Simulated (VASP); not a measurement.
Write the native input for VASP 6.6.1 that does the following.

* Task: relaxation of cell and atoms
* Functional: PBE
* Potentials or basis: VASP PAW PBE potentials, release 64 (Hf_pv, Si, O)
* Cutoff: 600 eV
* k mesh: 12 × 12 × 14
* Occupations: gaussian, width 0.1 eV
* Spin: no spin polarisation
* Dipole correction: no
* Further INCAR settings: ALGO = Fast; EDIFF = 1e-07; IBRION = 2; EDIFFG = -0.01; NSW = 100; ISIF = 3

The structure of HfSiO4 lies in POSCAR:

```
HfSiO4
1.0
    5.4465557057      0.0000000000      0.0000000000
   -2.7232778529      4.7168556043      0.0000000000
    0.0000000000      0.0000000000      2.6265130260
Hf Si O
1 1 4
Direct
    0.0000000000      0.0000000000      0.0000000000
    0.3333333333      0.6666666667      0.0000000000
    0.6666666667      0.3333333333      0.0000000000
    0.0572094935      0.5286047468      0.5000000000
    0.4713952532      0.5286047468      0.5000000000
    0.4713952532      0.9427905065      0.5000000000
```

The cell was generated, and may not be a known phase.

The input as run:

INCAR

```
SYSTEM = HfSiO4
  ALGO = Fast
  EDIFF = 1E-7
  EDIFFG = -0.01
  ENCUT = 600
  GGA = PE
  IBRION = 2
  ISIF = 3
  ISMEAR = 0
  LASPH = .TRUE.
  LCHARG = .FALSE.
  LREAL = .FALSE.
  LWAVE = .FALSE.
  NELM = 60
  NSW = 100
  PREC = Accurate
  SIGMA = 0.1
```

KPOINTS

```
k-points
0
G
  12 12 14
  0 0 0
```

Potentials or basis: VASP PAW PBE potentials, release 64 (Hf_pv, Si, O).

Command:

```bash
$ cat potpaw_PBE.64/Hf_pv/POTCAR potpaw_PBE.64/Si/POTCAR potpaw_PBE.64/O/POTCAR > POTCAR
$ mpirun -np 1 vasp_std > vasp.out
```

Results of the run:

```
Relaxed volume                        : 11.21 Å³/atom
Relaxed cell                          : a = 5.444 Å, b = 5.444 Å, c = 2.620 Å, α = 90.00°, β = 90.00°, γ = 120.00°
Space group after relaxing (to 0.1 Å) : P-6m2 (No. 187)
Energy gained by relaxing             : 0.1 meV/atom
Ionic steps                           : 3
Pressure after relaxing               : 0.0 GPa
Band gap on the k mesh                : zero (bands 19 and 20 overlap by 0.96 eV)
```

Caveat: spin-orbit coupling is left out, which moves the levels of the heavy elements.

Wall time 23 min on 1 thread of Oxide Virtual Turin-like Processor, with other jobs on the host, peak memory 0.4 GiB.
